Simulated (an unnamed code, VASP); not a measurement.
## Nb: VASP beside the unnamed code

The input INCAR:

```
ALGO     = Normal         # electronic algorithm
EDIFF    = 1E-6           # SCF threshold, eV
ENCUT    = 520            # plane-wave cutoff, eV
GGA      = CA             # functional
ISIF     = 2              # what is computed and relaxed
ISMEAR   = 1              # smearing method
LASPH    = True           # aspherical terms in the spheres
LCHARG   = False          # write CHGCAR
LREAL    = False          # projectors in reciprocal space
LWAVE    = False          # write WAVECAR
NBANDS   = 12             # bands
NELM     = 100            # most SCF steps
PREC     = Accurate       # precision mode
SIGMA    = 0.2            # smearing width, eV
```

Contents of KPOINTS:

```
k-points
0
Gamma
  14 14 14
```

The input POSCAR:

```
Nb
1.0
   -1.6231103068      1.6231103068      1.6231103068
    1.6231103068     -1.6231103068      1.6231103068
    1.6231103068      1.6231103068     -1.6231103068
Nb
1
Direct
    0.0000000000      0.0000000000      0.0000000000
```

Input for the unnamed code:

```yaml
crystal:
  lattice:
    - [-1.6231103068, 1.6231103068, 1.6231103068]
    - [1.6231103068, -1.6231103068, 1.6231103068]
    - [1.6231103068, 1.6231103068, -1.6231103068]
  atoms:
    - { symbol: Nb, position: [0.0, 0.0, 0.0] }
hamiltonian:
  xc: lda
  pseudopotentials:
    kind: paw
    paw:
      Nb: "pseudopotentials/Nb.paw"
basis:
  ecutwfc: 420
  fft_grid_basis: typed
kpoints:
  mp_grid: { grid: [14, 14, 14], shift: [0, 0, 0] }
magnetization:
  spin_polarized: false
scf:
  occupations: { method: cold, width: 0.2 }
  lower_state_search: "off"
output:
  stress: true
```

Alike in both runs: task single point; functional LDA; k mesh 14 × 14 × 14; no spin polarisation.

```csv
,VASP,unnamed code
version,VASP 6.6.1,unnamed code
potentials or method,"VASP PAW LDA potentials, release 64 (Nb_sv), cutoff 520 eV","plane waves (420 eV) with PAW, scalar-relativistic"
occupations,"methfessel-paxton of order 1, width 0.2 eV","cold, width 0.2 eV"
valence electrons in the cell,13,13
```

VASP gave:

- pressure (GPa): 0.0

Question: What did the unnamed code give for the same quantities?

Answer: Pressure (GPa): 0.1.

LDA's correlation is that of Perdew and Zunger in VASP and of Perdew and Wang (1992) in the unnamed code.

How long it took:

- unnamed code: 0.53 s of wall time on 2 threads of an Arm Neoverse V2, started by `dft run input.yaml --threads 2 --pin off --max-ram 5120MiB --backend cpu --events-out ev --progress --plain --runs-dir out`.

Each run was timed once on a shared host, so it is rough. A run may also have computed things that aren't shown. The unnamed code was a development build.
